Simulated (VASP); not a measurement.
Write the native input for VASP 6.6.1 that does the following.

- Task: single point
- Functional: PBE
- Potentials or basis: VASP PAW PBE potentials, release 64 (Li_sv, Be)
- Cutoff: 520 eV
- k mesh: 16 × 16 × 16
- Occupations: fermi-dirac, width 0.1 eV
- Spin: no spin polarisation
- Dipole correction: no
- Further INCAR settings: ALGO = Normal; EDIFF = 1e-07; NBANDS = 10

The structure of LiBe lies in POSCAR:

```
LiBe
1.0
    2.6732497420      0.0000000000      0.0000000000
    0.0000000000      2.6732497420      0.0000000000
    0.0000000000      0.0000000000      2.6732497420
Li Be
1 1
Direct
    0.0000000000      0.0000000000      0.0000000000
    0.5000000000      0.5000000000      0.5000000000
```

The input as run:

INCAR

```
PREC     = Accurate       # precision mode
ENCUT    = 520            # plane-wave cutoff, eV
EDIFF    = 1E-7           # SCF threshold, eV
ISMEAR   = -1             # smearing method
SIGMA    = 0.1            # smearing width, eV
LREAL    = F              # projectors in reciprocal space
LASPH    = T              # aspherical terms in the spheres
NELM     = 60             # most SCF steps
ALGO     = Normal         # electronic algorithm
ISIF     = 2              # what is computed and relaxed
LWAVE    = F              # write WAVECAR
LCHARG   = F              # write CHGCAR
GGA      = PE             # functional
NBANDS   = 10             # bands
```

KPOINTS

```
regular mesh
0
Gamma
  16 16 16
```

Potentials or basis: VASP PAW PBE potentials, release 64 (Li_sv, Be).

Command:

```console
$ cat potpaw_PBE.64/Li_sv/POTCAR potpaw_PBE.64/Be/POTCAR > POTCAR
$ mpirun -np 1 vasp_std > vasp.out
```

Results of the run:

| Property | Result |
| --- | --- |
| Band gap on the k mesh | zero (an odd number of electrons rules out a gap without spin polarisation) |

It took 20 s on 1 thread of Intel Xeon 8481C (shared host), peak memory 0.14 GiB.
